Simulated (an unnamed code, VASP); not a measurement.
## LiHF2 in VASP and in the unnamed code

```
CELL_PARAMETERS angstrom
1.46698 0.84696 4.36669
-1.46698 0.84696 4.36669
0.00000 -1.69393 4.36669
ATOMIC_POSITIONS crystal
Li 0.00000 0.00000 0.00000
H 0.49350 0.49350 0.49350
F 0.41980 0.41980 0.41980
F 0.58670 0.58670 0.58670
```

Change from the starting cell: shortest bond scaled by 0.85, LAPW.

Alike in both runs: task single point; functional LDA; k mesh 8 × 8 × 8; occupations fermi-dirac, width 0.03 eV; no spin polarisation.

|  | VASP | unnamed code |
| --- | --- | --- |
| version | VASP 6.6.1 | unnamed code |
| potentials or method | VASP PAW LDA potentials, release 64 (Li_sv, H, F), cutoff 520 eV | all-electron LAPW, scalar-relativistic |

The unnamed code gave:

```
gap on the k mesh at the Fermi level (eV) : 7.79
rms of the force components (eV/Å)        : 1.538
```

**Question.** What did VASP give for the same quantities?

**Answer.** gap on the k mesh at the Fermi level (eV): 7.77; rms of the force components (eV/Å): 1.627.

LDA's correlation is that of Perdew and Zunger in VASP and of Perdew and Wang (1992) in the unnamed code. Atom by atom the forces differ by 0.092 eV/Å (rms over components). The unnamed code ran all-electron here, and VASP with PAW potentials.

Noted on VASP's run: the cutoff is short for stress, so the pressure is rough.

How long it took:

|  | VASP | unnamed code |
| --- | --- | --- |
| wall time | not given | 144 s |
| run on | 1 core | 1 thread |
| processor | Intel Xeon Platinum 8259CL (Skylake/Cascade Lake) | Arm Neoverse N1 |
| launch command | `mpirun -np 1 vasp_std > vasp.out` | `dft run input.yaml --threads 1 --pin off --max-ram 3072MiB --backend cpu --events-out ev --progress --plain --runs-dir out` |

Each run was timed once on a shared host, so it is rough. A time includes anything else that the run computed. The unnamed code was a development build.
